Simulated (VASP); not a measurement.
## Al24SiCl2: single point with PBE

System: Al24SiCl2, a slab with vacuum.

```
Al Si Cl
1.0
     5.72757    0.00000    0.00000
     0.00000    8.59135    0.00000
     0.00000    0.00000   18.07500
Al Si Cl
24 1 2
Direct
  0.25000 0.16667 0.05533
  0.75000 0.16667 0.05533
  0.25000 0.50000 0.05533
  0.75000 0.50000 0.05533
  0.25000 0.83333 0.05533
  0.75000 0.83333 0.05533
  0.00326 0.00133 0.16673
  0.49739 0.00141 0.16686
  0.00310 0.33163 0.16672
  0.49731 0.33155 0.16685
  0.00486 0.66645 0.16587
  0.49480 0.66651 0.16606
  0.24877 0.16611 0.28357
  0.74942 0.16627 0.28160
  0.24868 0.50356 0.28583
  0.74936 0.50265 0.27526
  0.24898 0.82840 0.28583
  0.74965 0.82972 0.27522
  0.98910 0.99786 0.38934
  0.50866 0.99853 0.38887
  0.98885 0.33395 0.38944
  0.50814 0.33355 0.38902
  0.98593 0.66582 0.39352
  0.51453 0.66597 0.39290
  0.24887 0.16563 0.47268
  0.25408 0.66600 0.49628
  0.25021 0.16512 0.58839
```

| Item | Value |
| --- | --- |
| Program | VASP 6.6.1 |
| Task | single point |
| Functional | PBE |
| Potentials or basis | VASP PAW PBE potentials, release 64 (Al, Si, Cl) |
| Cutoff | 520 eV |
| k mesh | 3 × 2 × 1 |
| Occupations | gaussian, width 0.1 eV |
| Spin | no spin polarisation |
| Dipole correction | no |
| Further INCAR settings | LREAL = Auto; ALGO = Normal; EDIFF = 1e-06; NBANDS = 64 |

```json
{"Largest force": "0.089 eV/Å", "Band gap on the k mesh": "zero (bands 45 and 46 overlap by 0.37 eV)"}
```

Forces on the atoms (eV/Å):
```
Al   0.004  0.004 -0.029
Al  -0.001  0.002  0.089
Al   0.007 -0.001  0.004
Al  -0.007 -0.016 -0.038
Al   0.007 -0.006  0.001
Al  -0.006  0.008 -0.038
Al  -0.006  0.001  0.001
Al  -0.004  0.000 -0.004
Al  -0.004 -0.002  0.003
Al  -0.004 -0.002 -0.003
Al  -0.002  0.003  0.006
Al   0.000  0.001 -0.003
Al   0.003  0.002 -0.003
Al   0.002 -0.001  0.002
Al   0.004  0.001  0.003
Al   0.004 -0.001 -0.001
Al   0.003 -0.001  0.002
Al   0.003  0.002 -0.001
Al   0.000  0.001 -0.004
Al   0.000 -0.003  0.009
Al   0.000 -0.003 -0.003
Al   0.003 -0.004  0.003
Al   0.006  0.005  0.001
Al  -0.001  0.005  0.005
Si   0.002  0.004  0.042
Cl  -0.012 -0.001 -0.002
Cl  -0.002  0.000 -0.044
```

Levels at points of the mesh, in eV from the Fermi level:
```tsv
k point	band 42	band 43	band 44	band 45	band 46	band 47	band 48	band 49
(0.00, 0.00, 0.00)	-0.97	-0.91	-0.66	-0.41	-0.15	0.30	0.55	0.66
(0.00, 0.50, 0.00)	-1.02	-0.58	-0.49	-0.41	0.10	0.23	0.37	0.58
```

It took 7.9 min on 1 thread of Intel(R) Xeon(R) Platinum 8488C (Sapphire Rapids), on a shared host, peak memory 0.86 GiB.

Caveat: the k points lie up to 0.37 Å⁻¹ apart; there is no dipole correction, which matters where the two faces differ.
